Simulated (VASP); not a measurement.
ZnF2, 3 atoms in the cell. The typed cell holds 3 atoms: a = 3.520 Å, b = 3.468 Å, c = 3.544 Å, α = 57.73°, β = 60.07°, γ = 60.60°. 

```yaml
Program: VASP 6.6.1
Task: single point
Functional: PBE
Potentials_or_basis: VASP PAW PBE potentials, release 64 (Zn, F)
Cutoff: 520 eV
k_mesh: 6 × 6 × 6, shifted
Occupations: fermi-dirac, width 0.1 eV
Spin: no spin polarisation
Dipole_correction: no
k_mesh_for_the_DOS: 9 × 9 × 9
Occupations_for_the_DOS: tetrahedron
Further_INCAR_settings: ALGO = Normal; EDIFF = 1e-06; NBANDS = 20
```

Potentials or basis: VASP PAW PBE potentials, release 64 (Zn, F).

The run is started by

```console
$ cat potpaw_PBE.64/Zn/POTCAR potpaw_PBE.64/F/POTCAR > POTCAR
$ cp INCAR.step1 INCAR
$ cp KPOINTS.step1 KPOINTS
$ mpirun -np 1 vasp_std > vasp.out
$ cp INCAR.step2 INCAR
$ cp KPOINTS.step2 KPOINTS
$ mpirun -np 1 vasp_std > vasp.out
```

Hardware: 1 thread of Intel(R) Xeon(R) Platinum 8375C CPU @ 2.90GHz (Ice Lake) (shared host).

Task: How long does it take, and how much memory?

Result: It took 120 s on 1 thread of Intel(R) Xeon(R) Platinum 8375C CPU @ 2.90GHz (Ice Lake), on a shared host, peak memory 0.3 GiB. Counts: k points 365.
